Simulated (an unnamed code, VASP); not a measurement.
**Two plane-wave programs on Si**

```
Si
1.0
     0.00000    5.43000    5.43000
     5.43000    0.00000    5.43000
     5.43000    5.43000    0.00000
Si
17
Direct
  0.00477 0.95931 0.01813
  0.11922 0.12299 0.13470
  0.97482 0.00785 0.50936
  0.11918 0.12305 0.62440
  0.00456 0.51772 0.01831
  0.19510 0.60112 0.10250
  0.00547 0.51665 0.46095
  0.11910 0.63325 0.62445
  0.49155 0.00176 0.00486
  0.63036 0.10699 0.13198
  0.49165 0.00175 0.50327
  0.60237 0.13192 0.63368
  0.57524 0.47450 0.97572
  0.63016 0.63062 0.13210
  0.49157 0.50319 0.50334
  0.63077 0.63045 0.60817
  0.98939 0.33613 0.83837
```

Alike in both runs: functional PBE; k mesh 2 × 2 × 2; occupations gaussian, width 0.02 eV; no spin polarisation.

The unnamed code relaxed the structure, and its values are those at the end. VASP's run is a single point on that final structure, the one shown.

|  | VASP | unnamed code |
| --- | --- | --- |
| version | VASP 6.6.1 | unnamed code |
| potentials or method | VASP PAW PBE potentials, release 64 (Si) | scalar-relativistic, plane waves, PAW |
| plane-wave cutoff (eV) | 520 | 420 |
| valence electrons in the cell | 68 | 68 |

The unnamed code gave:

| Item | Value |
| --- | --- |
| rms of the force components (eV/Å) | 0.010 |

Q: Which values does VASP return?

A: rms of the force components (eV/Å): 0.011.

The k mesh is coarse, so the values compare programs but aren't converged.

Time and hardware:

|  | unnamed code | VASP |
| --- | --- | --- |
| wall time | 79 s | not given |
| run on | 1 thread | 1 core |
| processor | Arm Neoverse V1 | Intel Xeon Platinum 8488C (Sapphire Rapids) |
| launch command | `dft run input.yaml --threads 1 --pin off --max-ram 3072MiB --backend cpu --events-out ev --progress --plain --runs-dir out` | `mpirun -np 1 vasp_std > vasp.out` |

Each time is that of a single run on a shared host, so it is rough. The unnamed code's time covers its whole relaxation, of 16 steps. The unnamed code was a development build. These times show the scale of the cost.
